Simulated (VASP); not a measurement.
# NiPt (P4/mmm) in VASP: notebook, part 3 of 3

VASP 6.6.1.

## (5) Single point, LDA, collinear spin, ferromagnetic start (8.67 Å³/atom)

This run uses another cell than the first one, of 8.67 Å³/atom.

INCAR reads:

```
PREC = Accurate
ENCUT = 600
EDIFF = 1E-6
ISMEAR = -1
SIGMA = 0.1
LREAL = F
LASPH = T
NELM = 200
ALGO = Normal
ISIF = 2
LWAVE = F
LCHARG = F
ISPIN = 2
MAGMOM = 0.375 0.15
LORBIT = 11
LMAXMIX = 4
GGA = CA
NBANDS = 21
GGA_COMPAT = F
```

KPOINTS reads:

```
Automatic mesh
0
Gamma
  11 11 8
```

POSCAR reads:

```
NiPt
1.0
    2.3594328455      0.0000000000      0.0000000000
    0.0000000000      2.3594328455      0.0000000000
    0.0000000000      0.0000000000      3.1154956867
Ni Pt
1 1
Direct
    0.5000000000      0.5000000000      0.5000000000
    0.0000000000      0.0000000000      0.0000000000
```

Potentials or basis: VASP PAW LDA potentials, release 64 (Ni, Pt).

The run is started by

```bash
$ cat potpaw_LDA.64/Ni/POTCAR potpaw_LDA.64/Pt/POTCAR > POTCAR
$ mpirun -np 1 vasp_std > vasp.out
```

OUTCAR:

```text
PREC = Accurate
   ENCUT = 600
   EDIFF = 1E-6
   ISMEAR = -1
   LREAL = F
   LASPH = T
   NELM = 200
   ISIF = 2
   ISPIN = 2
   LORBIT = 11
   GGA = CA

 ion  position               nearest neighbor table
   1  0.500  0.500  0.500-   2 2.28   2 2.28   2 2.28   2 2.28   2 2.28   2 2.28   2 2.28   2 2.28

   2  0.000  0.000  0.000-   1 2.28   1 2.28   1 2.28   1 2.28   1 2.28   1 2.28   1 2.28   1 2.28

  LATTYP: Found a simple tetragonal cell.
 ALAT       =     2.3594328455
 C/A-ratio  =     1.3204426194

  Lattice vectors:

 A1 = (   2.3594328455,   0.0000000000,   0.0000000000)
 A2 = (   0.0000000000,   2.3594328455,   0.0000000000)
 A3 = (   0.0000000000,   0.0000000000,   3.1154956867)

Analysis of symmetry for initial positions (statically):
=====================================================================
 Subroutine PRICEL returns:
 Original cell was already a primitive cell.

 Routine SETGRP: Setting up the symmetry group for a
 simple tetragonal supercell.

 Subroutine GETGRP returns: Found 16 space group operations
 (whereof 16 operations were pure point group operations)
 out of a pool of 16 trial point group operations.

The static configuration has the point symmetry D_4h.

Analysis of symmetry for dynamics (positions and initial velocities):
=====================================================================
 Subroutine PRICEL returns:
 Original cell was already a primitive cell.

 Routine SETGRP: Setting up the symmetry group for a
 simple tetragonal supercell.

 Subroutine GETGRP returns: Found 16 space group operations
 (whereof 16 operations were pure point group operations)
 out of a pool of 16 trial point group operations.

The dynamic configuration has the point symmetry D_4h.

Analysis of structural, dynamic, and magnetic symmetry:
[... 152 lines left out ...]

 Free energy of the ion-electron system (eV)
  ---------------------------------------------------
  ext. energy  EPLUGINS =         0.00000000
  ---------------------------------------------------
  free energy    TOTEN  =       -10.09248176 eV

  energy without entropy =      -10.03834829  energy(sigma->0) =      -10.06541503

 E-fermi :  18.9563     XC(G=0): -16.1400

 val. band max:       18.9203939711   @ k =   0.3636   0.1818   0.0000
 cond. band min:      18.9603881182   @ k =   0.1818   0.1818   0.3750
 fundamental gap:      0.0399941471
 Fermi energy:        18.9563492122

 spin component 1

 k-point     1 :       0.0000    0.0000    0.0000
  band No.  band energies     occupation
      1       4.8357      1.00000
      2       8.0314      1.00000
      3       8.0773      1.00000
      4      13.6729      1.00000
      5      13.6729      1.00000
      6      15.1562      1.00000
[... 565 lines left out ...]
     20      48.9186      0.00000
     21      49.6977      0.00000

 [... further k-points ...]

 spin component 2

 k-point     1 :       0.0000    0.0000    0.0000
  band No.  band energies     occupation
      1       4.8357      1.00000
      2       8.0314      1.00000
      3       8.0773      1.00000
      4      13.6729      1.00000
      5      13.6729      1.00000
      6      15.1562      1.00000
[... 565 lines left out ...]
     20      48.9186      0.00000
     21      49.6978      0.00000

 [... further k-points ...]

------------------------ aborting loop because EDIFF is reached ----------------------------------------

  FORCE on cell =-STRESS in cart. coord.  units (eV):
  Direction    XX          YY          ZZ          XY          YZ          ZX
  --------------------------------------------------------------------------------------
  -------------------------------------------------------------------------------------
  Total       28.2577621     28.2577621     25.9392447      0.0000000      0.0000000     -0.0000000
  in kB     2610.3933286   2610.3933286   2396.2135138      0.0000000      0.0000000     -0.0000000
  external PRESSURE =    2539.0000570 kB  Pullay stress =       0.0000000 kB

 VOLUME and BASIS-vectors are now :
 -----------------------------------------------------------------------------
  energy-cutoff  :      600.00
  volume of cell :       17.34
      direct lattice vectors                 reciprocal lattice vectors
     2.359432846  0.000000000  0.000000000     0.423830668  0.000000000  0.000000000
     0.000000000  2.359432846  0.000000000     0.000000000  0.423830668  0.000000000
     0.000000000  0.000000000  3.115495687     0.000000000  0.000000000  0.320976211

 POSITION                                       TOTAL-FORCE (eV/Angst)
 -----------------------------------------------------------------------------------
      1.17972      1.17972      1.55775         0.000000      0.000000      0.000000
      0.00000      0.00000      0.00000         0.000000      0.000000      0.000000
 -----------------------------------------------------------------------------------
    total drift:                               -0.000000      0.000000      0.000000

  FREE ENERGIE OF THE ION-ELECTRON SYSTEM (eV)
  ---------------------------------------------------
  free  energy   TOTEN  =       -10.0924817614 eV

  energy  without entropy=      -10.0383482908  energy(sigma->0) =      -10.06541503

 total charge

# of ion       s       p       d       tot
------------------------------------------
    1        0.679   1.017   8.818  10.514
    2        0.998   1.317   8.622  10.938
--------------------------------------------------
tot          1.677   2.334  17.440  21.452

 magnetization (x)

# of ion       s       p       d       tot
------------------------------------------
    1       -0.000   0.000  -0.000  -0.000
    2        0.000   0.000  -0.000  -0.000
--------------------------------------------------
tot         -0.000   0.000  -0.000  -0.000
```

OSZICAR:

```text
N       E                     dE             d eps       ncg     rms          rms(c)
DAV:   1     0.122821484650E+03    0.12282E+03   -0.10034E+04  9649   0.139E+03
DAV:   2    -0.556895082554E+01   -0.12839E+03   -0.11906E+03  9015   0.287E+02
DAV:   3    -0.112573745422E+02   -0.56884E+01   -0.55768E+01 10258   0.611E+01
DAV:   4    -0.113204297070E+02   -0.63055E-01   -0.63009E-01 10714   0.574E+00
DAV:   5    -0.113215248864E+02   -0.10952E-02   -0.10951E-02 11205   0.791E-01    0.417E+01
DAV:   6    -0.105014706030E+02    0.82005E+00   -0.12252E+00 11157   0.277E+01    0.208E+01
DAV:   7    -0.111281307092E+02   -0.62666E+00   -0.46618E+00 12160   0.537E+01    0.182E+01
DAV:   8    -0.100988476920E+02    0.10293E+01   -0.23094E+00 10632   0.316E+01    0.200E+00
DAV:   9    -0.100938897864E+02    0.49579E-02   -0.28317E-02 10761   0.150E+00    0.100E+00
DAV:  10    -0.100926396245E+02    0.12502E-02   -0.14864E-03 13541   0.579E-01    0.383E-01
DAV:  11    -0.100924859614E+02    0.15366E-03   -0.19059E-04 13871   0.188E-01    0.115E-01
DAV:  12    -0.100924834318E+02    0.25296E-05   -0.14443E-05 13449   0.768E-02    0.502E-02
DAV:  13    -0.100924818696E+02    0.15621E-05   -0.21963E-06  9348   0.368E-02    0.110E-02
DAV:  14    -0.100924817614E+02    0.10819E-06   -0.52102E-07  7200   0.983E-03
   1 F= -.10092482E+02 E0= -.10065415E+02  d E =-.541335E-01  mag=     0.0000
```

stdout:

```text
POSCAR found type information on POSCAR NiPt
 POSCAR found :  2 types and       2 ions
 scaLAPACK will be used
 LDA part: xc-table for (Slater(with rela. corr.)+CA(PZ))
 , standard interpolation
 POSCAR, INCAR and KPOINTS ok, starting setup
 FFT: planning ... GRIDC
 FFT: planning ... GRID_SOFT
 FFT: planning ... GRID
 WAVECAR not read
 entering main loop
```

Wall time 84 s (1 thread of Intel Xeon (Emerald Rapids), shared host); peak memory 0.19 GiB.

Results:

* Free energy: -10.0925 eV
* Pressure: 253.9 GPa
* Band gap on the k mesh: zero (filled and empty bands overlap)
* Net moment: 0.00 μB per cell

Levels at points of the mesh, in eV from the Fermi level:
Spin up:
| k point | band 7 | band 8 | band 9 | band 10 | band 11 | band 12 | band 13 | band 14 |
| --- | --- | --- | --- | --- | --- | --- | --- | --- |
| (0.00, 0.00, 0.00) | -2.57 | -1.59 | 0.32 | 0.66 | 0.66 | 3.24 | 13.94 | 13.94 |
| (0.00, 0.00, 0.50) | -3.47 | -2.93 | -2.81 | -2.81 | -1.73 | -0.69 | 17.63 | 17.65 |
Spin down:
```tsv
k point	band 7	band 8	band 9	band 10	band 11	band 12	band 13	band 14
(0.00, 0.00, 0.00)	-2.57	-1.59	0.32	0.66	0.66	3.24	13.94	13.94
(0.00, 0.00, 0.50)	-3.47	-2.93	-2.81	-2.81	-1.73	-0.69	17.63	17.65
```

Caveat: the stress differs along the axes, from 240 to 261 GPa; spin-orbit coupling is left out, which moves the levels of the heavy elements.

## (6) Single point, LDA, collinear spin, ferromagnetic start (10.51 Å³/atom)

This run uses another cell than the first one, of 10.51 Å³/atom.

INCAR reads:

```
PREC = Accurate ; ENCUT = 600
EDIFF = 1E-6 ; ISMEAR = -1
SIGMA = 0.1 ; LREAL = F
LASPH = T ; NELM = 200
ALGO = Normal ; ISIF = 2
LWAVE = F ; LCHARG = F
ISPIN = 2 ; MAGMOM = 0.375 0.15
LORBIT = 11 ; LMAXMIX = 4
GGA = CA ; NBANDS = 21
GGA_COMPAT = F
```

KPOINTS is that of step 5.

POSCAR reads:

```
NiPt
1.0
    2.5156852576      0.0000000000      0.0000000000
    0.0000000000      2.5156852576      0.0000000000
    0.0000000000      0.0000000000      3.3218180310
Ni Pt
1 1
Direct
    0.5000000000      0.5000000000      0.5000000000
    0.0000000000      0.0000000000      0.0000000000
```

Potentials or basis: VASP PAW LDA potentials, release 64 (Ni, Pt).

The run is started by

```bash
$ cat potpaw_LDA.64/Ni/POTCAR potpaw_LDA.64/Pt/POTCAR > POTCAR
$ mpirun -np 1 vasp_std > vasp.out
```

It took 81 s on 1 thread of Intel Xeon (Emerald Rapids), shared host; peak memory 0.2 GiB.

Results (log left out):

```yaml
Free_energy: -13.5401 eV
Pressure: 74.1 GPa
Band_gap_on_the_k_mesh: zero (filled and empty bands overlap)
Net_moment: 0.00 μB per cell
Valence_electrons_inside_the_program's_atomic_spheres: Ni 9.80; Pt 10.06
```

Stress tensor (GPa, compression positive):
```
76.23  0.00  0.00
 0.00 76.23  0.00
 0.00  0.00 69.93
```

Levels at points of the mesh, in eV from the Fermi level:
Spin up:
```csv
k point,band 6,band 7,band 8,band 9,band 10,band 11,band 12,band 13,band 14,band 15
"(0.00, 0.00, 0.00)",-2.70,-1.89,-1.12,0.16,0.45,0.45,3.09,12.89,12.89,13.87
"(0.00, 0.00, 0.50)",-2.69,-2.69,-2.04,-1.97,-1.97,-1.17,-0.65,16.93,17.22,18.71
```
Spin down:
```
           k point  band 6  band 7  band 8  band 9  band 10  band 11  band 12  band 13  band 14  band 15
(0.00, 0.00, 0.00)   -2.70   -1.89   -1.12    0.17     0.45     0.45     3.09    12.89    12.89    13.87
(0.00, 0.00, 0.50)   -2.69   -2.69   -2.04   -1.97    -1.97    -1.17    -0.65    16.93    17.22    18.71
```

Caveat: the stress differs along the axes, from 70 to 76 GPa; spin-orbit coupling is left out, which moves the levels of the heavy elements.

## (7) The runs side by side

```csv
spin,cell,gap on the mesh (eV),pressure (GPa),moment (μB)
off,"a = 2.359, b = 2.359, c = 3.115 Å, 2 atoms",none,253.9,-
off,"a = 2.516, b = 2.516, c = 3.322 Å, 2 atoms",none,74.1,-
"collinear, ferromagnetic start","a = 2.359, b = 2.359, c = 3.115 Å, 2 atoms",none,253.9,0.00
"collinear, ferromagnetic start","a = 2.516, b = 2.516, c = 3.322 Å, 2 atoms",none,74.1,0.00
```

Alike in all rows: task single point; level LDA; potentials or basis VASP PAW LDA potentials, release 64 (Ni, Pt); k mesh 11 × 11 × 8; cutoff (eV) 600; smearing fermi-dirac 0.1 eV.

Caveats: spin-orbit coupling is left out, which moves the levels of the heavy elements; the stress differs along the axes, from 240 to 261 GPa (at least some runs); the stress differs along the axes, from 70 to 76 GPa (at least some runs).

Total energies depend on the potentials used, so only differences within one code and one set of settings carry meaning.

The gap in the log of VASP goes by the Fermi energy; the results here count the filled bands.